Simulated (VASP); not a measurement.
# WSe2 in VASP: notebook

The runs below take WSe2 through single point, with PBE+D3(BJ).

Everything below comes from runs of VASP 6.6.1. Logs are shortened: lines on timing, memory, paths and dates and some standing lists are left out, and cuts for length are marked.

**1. The cell of the first run**

The cell holds a slab with vacuum, 6 atoms: a = 3.285 Å, b = 3.285 Å, c = 24.239 Å, α = 90.00°, β = 90.00°, γ = 120.00°.

**2. Single point, PBE+D3(BJ) (layers slid over each other)**

INCAR reads:

```
SYSTEM = WSe2
ALGO = Normal
DIPOL = 0.5 0.5 0.407
EDIFF = 1E-6
ENCUT = 520
GGA = PE
IDIPOL = 3
ISIF = 2
ISMEAR = 0
IVDW = 12
LASPH = .TRUE.
LCHARG = .FALSE.
LDIPOL = .TRUE.
LREAL = .FALSE.
LWAVE = .FALSE.
NBANDS = 35
NELM = 60
PREC = Accurate
SIGMA = 0.05
```

KPOINTS reads:

```
k-points
0
G
  9 9 1
  0 0 0
```

POSCAR reads:

```
WSe2
1.0
    3.2854929709      0.0000000000      0.0000000000
   -1.6427464855      2.8453203767      0.0000000000
    0.0000000000      0.0000000000     24.2386466774
Se W
4 2
Direct
    0.3333333333      0.6666666667      0.1856539294
    0.3333333333      0.6666666667      0.3246601777
    0.4444444444      0.5555555556      0.4900984571
    0.4444444444      0.5555555556      0.6291047054
    0.6666666667      0.3333333333      0.2551570536
    0.1111111111      0.8888888889      0.5596015813
```

Potentials or basis: VASP PAW PBE potentials, release 64 (Se, W_sv).

Run with:

```bash
cat potpaw_PBE.64/Se/POTCAR potpaw_PBE.64/W_sv/POTCAR > POTCAR
mpirun -np 1 vasp_std > vasp.out
```

OUTCAR:

```text
SYSTEM = WSe2
   EDIFF = 1E-6
   ENCUT = 520
   GGA = PE
   ISIF = 2
   ISMEAR = 0
   IVDW = 12
   LASPH = .TRUE.
   LREAL = .FALSE.
   NELM = 60
   PREC = Accurate
 IVDW          = 12

 ion  position               nearest neighbor table
   1  0.333  0.667  0.186-   5 2.54   5 2.54   5 2.54
   2  0.333  0.667  0.325-   5 2.54   5 2.54   5 2.54
   3  0.444  0.556  0.490-   6 2.54   6 2.54   6 2.54
   4  0.444  0.556  0.629-   6 2.54   6 2.54   6 2.54
   5  0.667  0.333  0.255-   2 2.54   2 2.54   2 2.54   1 2.54   1 2.54   1 2.54
   6  0.111  0.889  0.560-   4 2.54   4 2.54   4 2.54   3 2.54   3 2.54   3 2.54

  LATTYP: Found a hexagonal cell.
 ALAT       =     3.2854929709
 C/A-ratio  =     7.3774763459

  Lattice vectors:

 A1 = (   3.2854929709,   0.0000000000,   0.0000000000)
 A2 = (  -1.6427464855,   2.8453203767,   0.0000000000)
 A3 = (   0.0000000000,   0.0000000000,  24.2386466774)

Analysis of symmetry for initial positions (statically):
=====================================================================
 Subroutine PRICEL returns:
 Original cell was already a primitive cell.

 Routine SETGRP: Setting up the symmetry group for a
 hexagonal supercell.

 Subroutine GETGRP returns: Found  4 space group operations
 (whereof  2 operations were pure point group operations)
 out of a pool of 24 trial point group operations.

The static configuration has the point symmetry C_1h.
 The point group associated with its full space group is C_2h.

Analysis of symmetry for dynamics (positions and initial velocities):
=====================================================================
 Subroutine PRICEL returns:
 Original cell was already a primitive cell.

 Routine SETGRP: Setting up the symmetry group for a
 hexagonal supercell.

 Subroutine GETGRP returns: Found  4 space group operations
 (whereof  2 operations were pure point group operations)
 out of a pool of 24 trial point group operations.

The dynamic configuration has the point symmetry C_1h.
 The point group associated with its full space group is C_2h.

 Subroutine INISYM returns: Found  4 space group operations
 (whereof  2 operations are pure point group operations),
 and found     1 'primitive' translations

----------------------------------------------------------------------------------------

                                     Primitive cell

  volume of cell :     226.5897

  direct lattice vectors                    reciprocal lattice vectors
     3.285492971  0.000000000  0.000000000     0.304368327  0.175727136  0.000000000
    -1.642746486  2.845320377  0.000000000     0.000000000  0.351454271  0.000000000
     0.000000000  0.000000000 24.238646677     0.000000000  0.000000000  0.041256429

  length of vectors
     3.285492971  3.285492971 24.238646677     0.351454271  0.351454271  0.041256429

  position of ions in fractional coordinates (direct lattice)
     0.333333333  0.666666667  0.185653929
     0.333333333  0.666666667  0.324660178
     0.444444444  0.555555556  0.490098457
     0.444444444  0.555555556  0.629104705
     0.666666667  0.333333333  0.255157054
     0.111111111  0.888888889  0.559601581

  ion indices of the primitive-cell ions
   primitive index   ion index
                 1           1
                 2           2
                 3           3
                 4           4
                 5           5
                 6           6

----------------------------------------------------------------------------------------

 KPOINTS: k-points

Automatic generation of k-mesh.
 Grid dimensions read from file:
 generate k-points for:    9    9    1

 Generating k-lattice:

  Cartesian coordinates                     Fractional coordinates (reciprocal lattice)
     0.033818703  0.019525237  0.000000000     0.111111111  0.000000000  0.000000000
     0.000000000  0.039050475  0.000000000     0.000000000  0.111111111  0.000000000
     0.000000000  0.000000000  0.041256429     0.000000000  0.000000000  1.000000000

  Length of vectors
     0.039050475  0.039050475  0.041256429

  Shift w.r.t. Gamma in fractional coordinates (k-lattice)
     0.000000000  0.000000000  0.000000000

 Subroutine IBZKPT returns following result:
 ===========================================

 Found     25 irreducible k-points:

 Following reciprocal coordinates:
            Coordinates               Weight
  0.000000  0.000000  0.000000      1.000000
  0.111111 -0.000000  0.000000      4.000000
 -0.111111  0.111111  0.000000      2.000000
  0.222222  0.000000  0.000000      4.000000
 -0.222222  0.222222  0.000000      2.000000
  0.333333 -0.000000  0.000000      4.000000
[... 16 lines left out ...]
 -0.222222 -0.444444  0.000000      4.000000
  0.444444  0.333333  0.000000      4.000000
   k-points           NKPTS =     25   k-points in BZ     NKDIM =     25   number of bands    NBANDS=     35
   number of dos      NEDOS =    301   number of ions     NIONS =      6
   total plane-waves  NPLWV = 103680
   dimension x,y,z NGX =    24 NGY =   24 NGZ =  180
   dimension x,y,z NGXF=    48 NGYF=   48 NGZF=  360
   ions per type =               4   2
   NGX,Y,Z   is equivalent  to a cutoff of  12.14, 12.14, 12.35 a.u.
   NGXF,Y,Z  is equivalent  to a cutoff of  24.29, 24.29, 24.69 a.u.
 SYSTEM =  WSe2
   PREC   = accura    normal or accurate (medium, high low for compatibility)
   ISTART =      0    job   : 0-new  1-cont  2-samecut
   ICHARG =      2    charge: 1-file 2-atom 10-const
   ISPIN  =      1    spin polarized calculation?
   LNONCOLLINEAR =      F non collinear calculations
   LSORBIT =      F    spin-orbit coupling
   LASPH  =      T    aspherical Exc in radial PAW
   ENCUT  =  520.0 eV  38.22 Ry    6.18 a.u.   6.11  6.11 45.07*2*pi/ulx,y,z
   NELM   =     60;   NELMIN=  2; NELMDL= -5     # of ELM steps
   EDIFF  = 0.1E-05   stopping-criterion for ELM
   LREAL  =      F    real-space projection
   EDIFFG = 0.1E-04   stopping-criterion for IOM
   NSW    =      0    number of steps for IOM
   IBRION =     -1    ionic relax: 0-MD 1-quasi-New 2-CG
   NFREE  =      0    steps in history (QN), initial steepest desc. (CG)
   ISIF   =      2    stress and relaxation
   ISYM   =      2    0-nonsym 1-usesym 2-fastsym
   POTIM  = 0.5000    time-step for ionic-motion
   TEBEG  =    0.0;   TEEND  =   0.0 temperature during run
   PSTRESS=    0.0 pullay stress
   NELECT =      52.0000    total number of electrons
   NUPDOWN=      -1.0000    fix difference up-down
   EMIN   =  10.00;   EMAX   =-10.00  energy-range for DOS
   EFERMI =   0.00;   METHOD = LEGACY
   ISMEAR =     0;   SIGMA  =   0.05  broadening in eV -4-tet -1-fermi 0-gaus
   EFERMI_NEDOS =   21; number of points for ismear=-14 and -15
   IALGO  =     38    algorithm
   IMIX   =      4    mixing-type and parameters
     AMIX     =   0.40;   BMIX     =  1.00
     AMIX_MAG =   1.60;   BMIX_MAG =  1.00
  volume/ion in A,a.u.               =      37.76       254.85
  Fermi-wavevector in a.u.,A,eV,Ry     =   1.002296  1.894064 13.668371  1.004597
  Thomas-Fermi vector in A             =   2.134774
   LORBIT       =      0    0 simple, 1 ext, 2 COOP (PROOUT), +10 PAW based schemes
   GGA     = PE    functional components
   LHFCALC =     F    Hartree Fock is set to
   AEXX    =    0.0000 exact exchange contribution
   IVDW    =    12    specifies the selected vdW correction
   LEPSILON=     F    determine dielectric tensor
   LRPA    =     F    only Hartree local field effects (RPA)
 non-spin polarized calculation
 Gauss-broadening in eV      SIGMA  =   0.05
  energy-cutoff  :      520.00
  volume of cell :      226.59
 maximum number of plane-waves:      6144
   NGX = 13   NGY = 13   NGZ = 91

 dipolmoment           0.000000      0.000000      0.000066 electrons x Angstroem

 number of electron      51.9999997 magnetization

 dipolmoment           0.000000      0.000000     -0.000001 electrons x Angstroem

 Free energy of the ion-electron system (eV)
  ---------------------------------------------------
  ext. energy  EPLUGINS =         0.00000000
  ---------------------------------------------------
  free energy    TOTEN  =       -43.21718280 eV

  energy without entropy =      -43.21718280  energy(sigma->0) =      -43.21718280

 E-fermi :   1.1334     XC(G=0):  -6.3210

 val. band max:        0.8654056262   @ k =   0.3333   0.3333   0.0000
 cond. band min:       2.4653150936   @ k =   0.2222   0.1111   0.0000
 fundamental gap:      1.5999094674
 Fermi energy:         1.1333807652

 k-point     1 :       0.0000    0.0000    0.0000
  band No.  band energies     occupation
      1     -73.1801      2.00000
      2     -73.1801      2.00000
      3     -37.4258      2.00000
      4     -37.4257      2.00000
      5     -37.2915      2.00000
      6     -37.2915      2.00000
[... 27 lines left out ...]
     34       4.0175      0.00000
     35       5.1552      0.00000

 k-point     2 :       0.1111   -0.0000    0.0000
  band No.  band energies     occupation
      1     -73.1789      2.00000
      2     -73.1789      2.00000
      3     -37.4205      2.00000
      4     -37.4205      2.00000
      5     -37.3192      2.00000
      6     -37.3192      2.00000
[... 27 lines left out ...]
     34       4.1583      0.00000
     35       5.5866      0.00000

 k-point     3 :      -0.1111    0.1111    0.0000
  band No.  band energies     occupation
      1     -73.1789      2.00000
      2     -73.1789      2.00000
      3     -37.4205      2.00000
      4     -37.4205      2.00000
      5     -37.3193      2.00000
      6     -37.3192      2.00000
[... 27 lines left out ...]
     34       4.1646      0.00000
     35       5.5868      0.00000
[... 723 lines left out ...]
 k-point    23 :      -0.2222   -0.4444    0.0000
  band No.  band energies     occupation
      1     -73.1690      2.00000
      2     -73.1690      2.00000
      3     -37.4898      2.00000
      4     -37.4898      2.00000
      5     -37.4015      2.00000
      6     -37.4015      2.00000
[... 27 lines left out ...]
     34       5.6229      0.00000
     35       6.2272      0.00000

 k-point    24 :       0.4444    0.3333    0.0000
  band No.  band energies     occupation
      1     -73.1690      2.00000
      2     -73.1690      2.00000
      3     -37.4899      2.00000
      4     -37.4898      2.00000
      5     -37.4015      2.00000
      6     -37.4015      2.00000
[... 27 lines left out ...]
     34       5.5349      0.00000
     35       6.2091      0.00000

 [... further k-points ...]

------------------------ aborting loop because EDIFF is reached ----------------------------------------

 vacuum level on the upper side and lower side of the slab       (xc-potential included)        -0.176        -0.178

 Edisp (eV)   -2.23882

 E8    (eV) :    -1.0301

  FORCE on cell =-STRESS in cart. coord.  units (eV):
  Direction    XX          YY          ZZ          XY          YZ          ZX
  --------------------------------------------------------------------------------------
  -------------------------------------------------------------------------------------
  Total       0.01974     0.02277    -0.28387     0.00262    -0.02598     0.04500
  in kB       0.13959     0.16097    -2.00717     0.01852    -0.18372     0.31821
  external pressure =       -0.57 kB  Pullay stress =        0.00 kB

 VOLUME and BASIS-vectors are now :
 -----------------------------------------------------------------------------
  energy-cutoff  :      520.00
  volume of cell :      226.59
      direct lattice vectors                 reciprocal lattice vectors
     3.285492971  0.000000000  0.000000000     0.304368327  0.175727136  0.000000000
    -1.642746486  2.845320377  0.000000000     0.000000000  0.351454271  0.000000000
     0.000000000  0.000000000 24.238646677     0.000000000  0.000000000  0.041256429

 POSITION                                       TOTAL-FORCE (eV/Angst)
 -----------------------------------------------------------------------------------
     -0.00000      1.89688      4.50000         0.000316     -0.000183     -0.040893
     -0.00000      1.89688      7.86932        -0.005201      0.003003      0.117016
      0.54758      1.58073     11.87932         0.005201     -0.003003     -0.117016
      0.54758      1.58073     15.24865        -0.000316      0.000183      0.040893
      1.64275      0.94844      6.18466        -0.003747      0.002163      0.026996
     -1.09516      2.52917     13.56399         0.003747     -0.002163     -0.026996
 -----------------------------------------------------------------------------------
    total drift:                                0.000000     -0.000000      0.000084

  FREE ENERGIE OF THE ION-ELECTRON SYSTEM (eV)
  ---------------------------------------------------
  free  energy   TOTEN  =       -45.4559997070 eV

  energy  without entropy=      -45.4559997070  energy(sigma->0) =      -45.45599971

 vacuum level on the upper side and lower side of the slab         5.806         5.806
```

Wall time 5.3 min (1 thread of Oxide Virtual Turin-like, shared host); peak memory 0.38 GiB.

What came out:

| Property | Result |
| --- | --- |
| Free energy | -45.4560 eV |
| Largest force | 0.117 eV/Å |
| Band gap on the k mesh | 1.60 eV (least direct gap 1.66 eV) |
| Dispersion energy per atom | -0.373 eV |

Forces on the atoms (eV/Å):
```
Se   0.000  0.000 -0.041
Se  -0.005  0.003  0.117
Se   0.005 -0.003 -0.117
Se   0.000  0.000  0.041
W   -0.004  0.002  0.027
W    0.004 -0.002 -0.027
```

Levels at points of the mesh, in eV from the valence-band top:
```csv
k point,band 23,band 24,band 25,band 26,band 27,band 28,band 29,band 30
"(0.00, 0.00, 0.00)",-1.17,-1.17,-0.55,-0.23,2.97,2.98,2.99,2.99
```

Caveat: the cell differs from its parent crystal (layers slid over each other); spin-orbit coupling is left out, which moves the levels of the heavy elements.

(Continued in part 2 of 2.)
